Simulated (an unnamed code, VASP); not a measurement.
This is a calculation of SiO2 for VASP 6.6.1.

INCAR

```
SYSTEM = SiO2
  PREC = Accurate
  ENCUT = 520
  EDIFF = 1E-6
  ISMEAR = -1
  SIGMA = 0.05
  LREAL = .FALSE.
  LASPH = .TRUE.
  NELM = 60
  ALGO = Normal
  ISIF = 2
  LWAVE = .FALSE.
  LCHARG = .FALSE.
  GGA = PE
  NBANDS = 44
```

Contents of KPOINTS:

```
regular mesh
0
G
  6 6 4
  0 0 0
```

File POSCAR:

```
SiO2
1.0
    4.9755888200      0.0000000000      0.0000000000
    0.0000000000      4.9755888200      0.0000000000
    0.0000000000      0.0000000000      6.9008894400
Si O
4 8
Direct
    0.8107410000      0.8093440000      0.5011370000
    0.6885420000      0.3043940000      0.2505630000
    0.3016110000      0.6975440000      0.7504840000
    0.1951500000      0.1957190000      0.0035760000
    0.7695450000      0.1100210000      0.4331820000
    0.8820970000      0.2367280000      0.0660230000
    0.1195680000      0.7652270000      0.5651360000
    0.2653120000      0.3742430000      0.8160630000
    0.2357270000      0.8816850000      0.9310390000
    0.7284650000      0.6196990000      0.3250510000
    0.3948800000      0.2580040000      0.1831410000
    0.6194630000      0.7436860000      0.6796210000
```

Potentials or basis: VASP PAW PBE potentials, release 64 (Si, O).

Launch:

```sh
$ cat potpaw_PBE.64/Si/POTCAR potpaw_PBE.64/O/POTCAR > POTCAR
$ mpirun -np 1 vasp_std > vasp.out
```

**Question.** Set up the same calculation for the unnamed code. Potentials there: all-electron LAPW, scalar-relativistic.

**Answer.** As run (the cutoff follows the program's own potentials):

File input.yaml:

```yaml
crystal:
  lattice:
    - [4.97558882, 0.0, 0.0]
    - [0.0, 4.97558882, 0.0]
    - [0.0, 0.0, 6.90088944]
  atoms:
    - { symbol: Si, position: [0.810741, 0.809344, 0.501137] }
    - { symbol: Si, position: [0.688542, 0.304394, 0.250563] }
    - { symbol: Si, position: [0.301611, 0.697544, 0.750484] }
    - { symbol: Si, position: [0.19515, 0.195719, 0.003576] }
    - { symbol: O, position: [0.769545, 0.110021, 0.433182] }
    - { symbol: O, position: [0.882097, 0.236728, 0.066023] }
    - { symbol: O, position: [0.119568, 0.765227, 0.565136] }
    - { symbol: O, position: [0.265312, 0.374243, 0.816063] }
    - { symbol: O, position: [0.235727, 0.881685, 0.931039] }
    - { symbol: O, position: [0.728465, 0.619699, 0.325051] }
    - { symbol: O, position: [0.39488, 0.258004, 0.183141] }
    - { symbol: O, position: [0.619463, 0.743686, 0.679621] }
kpoints:
  mp_grid: { grid: [6, 6, 4] }
scf:
  occupations: { method: fermi_dirac, width: 0.05 }
hamiltonian:
  xc: pbe
  pseudopotentials: { kind: all_electron, lapw: { basis_error: 0.001 } }
output:
  forces: true
  stress: true
  eigenvalues: true
  populations: true
```

Potentials or basis: all-electron LAPW, scalar-relativistic.

Launch:

```bash
$ dft run input.yaml --threads 8 --pin off --max-ram 24576MiB --backend cpu --events-out ev --progress --plain --runs-dir out
```

Both were run:

|  | VASP | unnamed code | unnamed code less VASP |
| --- | --- | --- | --- |
| gap on the k mesh at the Fermi level (eV) | 5.61 | 5.61 | +0.004 |
| least direct gap on the mesh (eV) | 5.61 | 5.61 | +0.004 |
| pressure (GPa) | 3.8 | 3.6 | -0.13 |
| traceless stress, the component that is largest in VASP (GPa) | -3.07 | -3.05 | +0.024 |
| rms of the force components (eV/Å) | 1.203 | 1.190 | -0.0124 |

Atom by atom the forces differ by 0.020 eV/Å (rms over components). The unnamed code ran all-electron here, and VASP with PAW potentials.

How long it took:

- unnamed code: 202 s of wall time on 8 threads of an Intel Xeon Platinum 8488C (Sapphire Rapids), started by `dft run input.yaml --threads 8 --pin off --max-ram 24576MiB --backend cpu --events-out ev --progress --plain --runs-dir out`.

Each run was timed once on a host shared with other jobs, which can slow it. A time includes anything else that the run computed. The unnamed code was a development build. These times show the scale of the cost.
